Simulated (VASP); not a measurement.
A run of VASP 6.6.1 is set up as follows.

The input INCAR:

```
ALGO     = Normal         # electronic algorithm
EDIFF    = 1E-8           # SCF threshold, eV
EFERMI   = MIDGAP       
ENCUT    = 840            # plane-wave cutoff, eV
GGA      = CA             # functional
GGA_COMPAT= False        
ISIF     = 2              # what is computed and relaxed
ISMEAR   = 0              # smearing method
KPAR     = 8            
LASPH    = True           # aspherical terms in the spheres
LCHARG   = False          # write CHGCAR
LREAL    = False          # projectors in reciprocal space
LWAVE    = False          # write WAVECAR
NBANDS   = 44             # bands
NELM     = 120            # most SCF steps
PREC     = Accurate       # precision mode
SIGMA    = 0.03           # smearing width, eV
```

Contents of KPOINTS:

```
Automatic mesh
0
Gamma
  9 9 10
  0 0 0
```

The input POSCAR:

```
SiO2
1.0
   -2.4772904627      2.4772904627      3.6922279546
    2.4772904627     -2.4772904627      3.6922279546
    2.4772904627      2.4772904627     -3.6922279546
Si O
2 4
Direct
    0.7500000000      0.2500000000      0.5000000000
    0.0000000000      0.0000000000      0.0000000000
    0.8750000000      0.0282138700      0.6532138700
    0.7782138700      0.1250000000      0.1532138700
    0.9717861300      0.6250000000      0.8467861300
    0.3859419000      0.2327280300      0.3467861300
```

Potentials or basis: VASP PAW LDA potentials, release 64 (Si, O).

Command:

```sh
$ cat potpaw_LDA.64/Si/POTCAR potpaw_LDA.64/O/POTCAR > POTCAR
$ mpirun -np 8 vasp_std > vasp.out
```

Task: Predict the pressure.

Result: -2.3 GPa.

Task: Predict the largest force.

Result: 2.709 eV/Å.

Task: Predict the band gap on the k mesh.

Result: 5.63 eV.

Stress tensor (GPa, compression positive):
```
-2.27 -1.35 -1.68
-1.35 -1.75  0.28
-1.68  0.28 -2.94
```

Caveat: the cell differs from its parent crystal (last atom moved by 0.08 Å along z, cell strained by +1.0% along z); an odd mesh through Γ misses points on the zone boundary, where band edges can lie; forces of over 1 eV/Å act on the atoms, so gaps and moduli don't describe the material at rest.

The LDA single point behind this (6 atoms in its input) needed 11 min of wall time on 8 MPI ranks of Intel Xeon 6975P-C (Granite Rapids). The host was shared with other jobs, which can slow a run.
